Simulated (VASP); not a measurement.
# AlN in VASP: single point with PBE+D3(BJ)

Aim: the single point of AlN with PBE+D3(BJ).

Everything below comes from runs of VASP 6.6.1. Logs are shortened: lines on timing, memory, paths and dates and some standing lists are left out, and cuts for length are marked.

## Step 1: The cell of the first run

The typed cell holds 2 atoms: a = 3.091 Å, b = 3.091 Å, c = 3.091 Å, α = 60.00°, β = 60.00°, γ = 60.00°.

## Step 2: Single point, PBE+D3(BJ)

Input file INCAR:

```
PREC = Accurate
ENCUT = 600
EDIFF = 1E-6
ISMEAR = 0
SIGMA = 0.02
LREAL = F
LASPH = T
NELM = 120
ALGO = Normal
ISIF = 2
LWAVE = F
LCHARG = T
GGA = PE
IVDW = 12
LELF = T
LVHAR = T
NBANDS = 11
GGA_COMPAT = F
```

Input file KPOINTS:

```
Automatic mesh
0
Gamma
  12 12 12
```

Input file POSCAR:

```
AlN
1.0
    1.5457787883      0.8924557995      2.5241694073
   -1.5457787883      0.8924557995      2.5241694073
    0.0000000000     -1.7849115991      2.5241694073
Al N
1 1
Direct
    1.0412262265      1.0412262265      1.0412262265
    0.2912067735      0.2912067735      0.2912067735
```

Potentials or basis: VASP PAW PBE potentials, release 64 (Al, N).

The run is started by

```sh
$ cat potpaw_PBE.64/Al/POTCAR potpaw_PBE.64/N/POTCAR > POTCAR
$ mpirun -np 1 vasp_std > vasp.out
```

OUTCAR:

```text
PREC = Accurate
   ENCUT = 600
   EDIFF = 1E-6
   ISMEAR = 0
   LREAL = F
   LASPH = T
   NELM = 120
   ISIF = 2
   GGA = PE
   IVDW = 12
 IVDW          = 12

 ion  position               nearest neighbor table
   1  0.041  0.041  0.041-   2 1.89   2 1.89   2 1.89   2 1.89
   2  0.291  0.291  0.291-   1 1.89   1 1.89   1 1.89   1 1.89

  LATTYP: Found a trigonal (rhomboedric) cell.
 ALAT       =     3.0914948833
 COS(alpha) =     0.4999797205

  Lattice vectors:

 A1 = (   1.5457787883,   0.8924557995,   2.5241694073)
 A2 = (  -1.5457787883,   0.8924557995,   2.5241694073)
 A3 = (   0.0000000000,  -1.7849115991,   2.5241694073)

Analysis of symmetry for initial positions (statically):
=====================================================================
 Subroutine PRICEL returns:
 Original cell was already a primitive cell.

 Routine SETGRP: Setting up the symmetry group for a
 trigonal (rhombohedral) supercell.

 Subroutine GETGRP returns: Found  6 space group operations
 (whereof  6 operations were pure point group operations)
 out of a pool of 12 trial point group operations.

The static configuration has the point symmetry C_3v.

Analysis of symmetry for dynamics (positions and initial velocities):
=====================================================================
 Subroutine PRICEL returns:
 Original cell was already a primitive cell.

 Routine SETGRP: Setting up the symmetry group for a
 trigonal (rhombohedral) supercell.

 Subroutine GETGRP returns: Found  6 space group operations
 (whereof  6 operations were pure point group operations)
 out of a pool of 12 trial point group operations.

The dynamic configuration has the point symmetry C_3v.

 Subroutine INISYM returns: Found  6 space group operations
 (whereof  6 operations are pure point group operations),
 and found     1 'primitive' translations

----------------------------------------------------------------------------------------

                                     Primitive cell

  volume of cell :      20.8931

  direct lattice vectors                    reciprocal lattice vectors
     1.545778788  0.892455799  2.524169407     0.323461548  0.186750612  0.132056641
    -1.545778788  0.892455799  2.524169407    -0.323461548  0.186750612  0.132056641
     0.000000000 -1.784911599  2.524169407     0.000000000 -0.373501224  0.132056641

  length of vectors
     3.091494883  3.091494883  3.091494883     0.396159211  0.396159211  0.396159211

  position of ions in fractional coordinates (direct lattice)
     0.041226227  0.041226227  0.041226227
     0.291206774  0.291206774  0.291206774

  ion indices of the primitive-cell ions
   primitive index   ion index
                 1           1
                 2           2

----------------------------------------------------------------------------------------

 KPOINTS: Automatic mesh

Automatic generation of k-mesh.
 Grid dimensions read from file:
 generate k-points for:   12   12   12

 Generating k-lattice:

  Cartesian coordinates                     Fractional coordinates (reciprocal lattice)
     0.026955129  0.015562551  0.011004720     0.083333333  0.000000000  0.000000000
    -0.026955129  0.015562551  0.011004720     0.000000000  0.083333333  0.000000000
     0.000000000 -0.031125102  0.011004720    -0.000000000 -0.000000000  0.083333333

  Length of vectors
     0.033013268  0.033013268  0.033013268

  Shift w.r.t. Gamma in fractional coordinates (k-lattice)
     0.000000000  0.000000000  0.000000000

 Subroutine IBZKPT returns following result:
 ===========================================

 Found    189 irreducible k-points:

 Following reciprocal coordinates:
            Coordinates               Weight
  0.000000  0.000000  0.000000      1.000000
  0.083333  0.000000  0.000000      6.000000
  0.083333  0.083333  0.083333      2.000000
  0.166667  0.000000  0.000000      6.000000
  0.166667  0.166667  0.166667      2.000000
  0.250000  0.000000  0.000000      6.000000
[... 16 lines left out ...]
  0.333333  0.250000  0.333333      6.000000
  0.416667  0.083333 -0.000000     12.000000
 [... further k-points ...]
   k-points           NKPTS =    189   k-points in BZ     NKDIM =    189   number of bands    NBANDS=     11
   number of dos      NEDOS =    301   number of ions     NIONS =      2
   total plane-waves  NPLWV =  21952
   dimension x,y,z NGX =    28 NGY =   28 NGZ =   28
   dimension x,y,z NGXF=    56 NGYF=   56 NGZF=   56
   ions per type =               1   1
   NGX,Y,Z   is equivalent  to a cutoff of  15.06, 15.06, 15.06 a.u.
   NGXF,Y,Z  is equivalent  to a cutoff of  30.11, 30.11, 30.11 a.u.
 SYSTEM =  unknown system
   PREC   = accura    normal or accurate (medium, high low for compatibility)
   ISTART =      0    job   : 0-new  1-cont  2-samecut
   ICHARG =      2    charge: 1-file 2-atom 10-const
   ISPIN  =      1    spin polarized calculation?
   LNONCOLLINEAR =      F non collinear calculations
   LSORBIT =      F    spin-orbit coupling
   LASPH  =      T    aspherical Exc in radial PAW
   ENCUT  =  600.0 eV  44.10 Ry    6.64 a.u.   6.17  6.17  6.17*2*pi/ulx,y,z
   NELM   =    120;   NELMIN=  2; NELMDL= -5     # of ELM steps
   EDIFF  = 0.1E-05   stopping-criterion for ELM
   LREAL  =      F    real-space projection
   EDIFFG = 0.1E-04   stopping-criterion for IOM
   NSW    =      0    number of steps for IOM
   IBRION =     -1    ionic relax: 0-MD 1-quasi-New 2-CG
   NFREE  =      0    steps in history (QN), initial steepest desc. (CG)
   ISIF   =      2    stress and relaxation
   ISYM   =      2    0-nonsym 1-usesym 2-fastsym
   POTIM  = 0.5000    time-step for ionic-motion
   TEBEG  =    0.0;   TEEND  =   0.0 temperature during run
   PSTRESS=    0.0 pullay stress
   NELECT =       8.0000    total number of electrons
   NUPDOWN=      -1.0000    fix difference up-down
   EMIN   =  10.00;   EMAX   =-10.00  energy-range for DOS
   EFERMI =   0.00;   METHOD = LEGACY
   ISMEAR =     0;   SIGMA  =   0.02  broadening in eV -4-tet -1-fermi 0-gaus
   EFERMI_NEDOS =   21; number of points for ismear=-14 and -15
   IALGO  =     38    algorithm
   IMIX   =      4    mixing-type and parameters
     AMIX     =   0.40;   BMIX     =  1.00
     AMIX_MAG =   1.60;   BMIX_MAG =  1.00
  volume/ion in A,a.u.               =      10.45        70.50
  Fermi-wavevector in a.u.,A,eV,Ry     =   1.188786  2.246479 19.227908  1.413211
  Thomas-Fermi vector in A             =   2.324907
   LORBIT       =      0    0 simple, 1 ext, 2 COOP (PROOUT), +10 PAW based schemes
   GGA     = PE    functional components
   LHFCALC =     F    Hartree Fock is set to
   AEXX    =    0.0000 exact exchange contribution
   IVDW    =    12    specifies the selected vdW correction
   LEPSILON=     F    determine dielectric tensor
   LRPA    =     F    only Hartree local field effects (RPA)
 non-spin polarized calculation
 Gauss-broadening in eV      SIGMA  =   0.02
  energy-cutoff  :      600.00
  volume of cell :       20.89
 maximum number of plane-waves:       725
 NGX is ok and might be reduce to    28
   NGX = 13   NGY = 13   NGZ = 13

 number of electron       8.0000000 magnetization

 Free energy of the ion-electron system (eV)
  ---------------------------------------------------
  ext. energy  EPLUGINS =         0.00000000
  ---------------------------------------------------
  free energy    TOTEN  =       -14.84357292 eV

  energy without entropy =      -14.84357292  energy(sigma->0) =      -14.84357292

 E-fermi :   6.1323     XC(G=0): -10.9216

 val. band max:        5.9434327005   @ k =   0.0000   0.0000   0.0000
 cond. band min:       9.2598280300   @ k =   0.5000   0.5000   0.0000
 fundamental gap:      3.3163953295
 Fermi energy:         6.1322788069

 k-point     1 :       0.0000    0.0000    0.0000
  band No.  band energies     occupation
      1      -9.0219      2.00000
      2       5.9429      2.00000
      3       5.9434      2.00000
      4       5.9434      2.00000
      5      10.1145      0.00000
      6      18.4756      0.00000
      7      18.4756      0.00000
      8      18.4765      0.00000
      9      23.6095      0.00000
     10      23.6095      0.00000
     11      25.0064      0.00000

 k-point     2 :       0.0833    0.0000    0.0000
  band No.  band energies     occupation
      1      -8.9201      2.00000
      2       5.3541      2.00000
      3       5.9067      2.00000
      4       5.9072      2.00000
      5      10.6006      0.00000
      6      18.1970      0.00000
      7      18.5768      0.00000
      8      18.5776      0.00000
      9      22.5805      0.00000
     10      22.5808      0.00000
     11      24.3970      0.00000

 k-point     3 :       0.0833    0.0833    0.0833
  band No.  band energies     occupation
      1      -8.9201      2.00000
      2       5.3538      2.00000
      3       5.9072      2.00000
      4       5.9072      2.00000
      5      10.6005      0.00000
      6      18.1977      0.00000
      7      18.5769      0.00000
      8      18.5769      0.00000
      9      22.5802      0.00000
     10      22.5802      0.00000
     11      24.3977      0.00000

 k-point     4 :       0.1667    0.0000    0.0000
  band No.  band energies     occupation
      1      -8.6256      2.00000
      2       4.0923      2.00000
      3       5.8110      2.00000
      4       5.8114      2.00000
      5      11.5368      0.00000
      6      17.5649      0.00000
      7      18.6427      0.00000
      8      18.6436      0.00000
      9      21.8096      0.00000
     10      21.8099      0.00000
     11      23.5787      0.00000

 k-point     5 :       0.1667    0.1667    0.1667
  band No.  band energies     occupation
      1      -8.6256      2.00000
      2       4.0921      2.00000
      3       5.8114      2.00000
      4       5.8114      2.00000
      5      11.5365      0.00000
      6      17.5654      0.00000
      7      18.6430      0.00000
      8      18.6430      0.00000
      9      21.8091      0.00000
     10      21.8091      0.00000
     11      23.5791      0.00000
[... 211 lines left out ...]
 k-point    21 :       0.3333    0.0833    0.0000
  band No.  band energies     occupation
      1      -7.7487      2.00000
      2       1.8453      2.00000
      3       5.3767      2.00000
      4       5.4573      2.00000
      5      12.9275      0.00000
      6      16.1411      0.00000
      7      17.6319      0.00000
      8      18.2158      0.00000
      9      21.7028      0.00000
     10      24.1564      0.00000
     11      24.2399      0.00000

 k-point    22 :       0.0833    0.0833   -0.2500
  band No.  band energies     occupation
      1      -7.7487      2.00000
      2       1.8453      2.00000
      3       5.3770      2.00000
      4       5.4569      2.00000
      5      12.9275      0.00000
      6      16.1413      0.00000
      7      17.6323      0.00000
      8      18.2153      0.00000
      9      21.7034      0.00000
     10      24.1562      0.00000
     11      24.2398      0.00000

 k-point    23 :       0.3333    0.2500    0.3333
  band No.  band energies     occupation
      1      -7.7486      2.00000
      2       1.8452      2.00000
      3       5.3770      2.00000
      4       5.4573      2.00000
      5      12.9270      0.00000
      6      16.1412      0.00000
      7      17.6320      0.00000
      8      18.2155      0.00000
      9      21.7024      0.00000
     10      24.1566      0.00000
     11      24.2392      0.00000

 k-point    24 :       0.4167    0.0833   -0.0000
  band No.  band energies     occupation
      1      -7.2504      2.00000
      2       0.8044      2.00000
      3       5.2788      2.00000
      4       5.3302      2.00000
      5      13.3355      0.00000
      6      15.4198      0.00000
      7      17.6091      0.00000
      8      17.6993      0.00000
      9      22.9101      0.00000
     10      24.6300      0.00000
     11      25.5550      0.00000

 [... further k-points ...]

------------------------ aborting loop because EDIFF is reached ----------------------------------------

 Edisp (eV)   -0.53783

 E8    (eV) :    -0.2103

  FORCE on cell =-STRESS in cart. coord.  units (eV):
  Direction    XX          YY          ZZ          XY          YZ          ZX
  --------------------------------------------------------------------------------------
  -------------------------------------------------------------------------------------
  Total      -0.04973    -0.04973    -0.04555     0.00000     0.00000     0.00000
  in kB      -3.81313    -3.81313    -3.49278     0.00000     0.00000     0.00000
  external pressure =       -3.71 kB  Pullay stress =        0.00 kB

 VOLUME and BASIS-vectors are now :
 -----------------------------------------------------------------------------
  energy-cutoff  :      600.00
  volume of cell :       20.89
      direct lattice vectors                 reciprocal lattice vectors
     1.545778788  0.892455799  2.524169407     0.323461548  0.186750612  0.132056641
    -1.545778788  0.892455799  2.524169407    -0.323461548  0.186750612  0.132056641
     0.000000000 -1.784911599  2.524169407     0.000000000 -0.373501224  0.132056641

 POSITION                                       TOTAL-FORCE (eV/Angst)
 -----------------------------------------------------------------------------------
      0.00000     -0.00000      0.31219         0.000000      0.000000     -0.002495
      0.00000     -0.00000      2.20517         0.000000     -0.000000      0.002495
 -----------------------------------------------------------------------------------
    total drift:                               -0.000000     -0.000000      0.000047

  FREE ENERGIE OF THE ION-ELECTRON SYSTEM (eV)
  ---------------------------------------------------
  free  energy   TOTEN  =       -15.3814055296 eV

  energy  without entropy=      -15.3814055296  energy(sigma->0) =      -15.38140553
```

Run time: 79 s. Hardware: 1 thread of Intel Xeon 8259CL, shared host; peak memory 0.17 GiB.

What came out:

```
Free energy                : -15.3814 eV
Pressure                   : -0.4 GPa
Band gap on the k mesh     : 3.32 eV (least direct gap 4.17 eV)
Dispersion energy per atom : -0.269 eV
```

Forces in eV/Å, atoms in the order of the input:
```
Al   0.000  0.000 -0.002
N    0.000  0.000  0.002
```

A k mesh can miss the band edges.
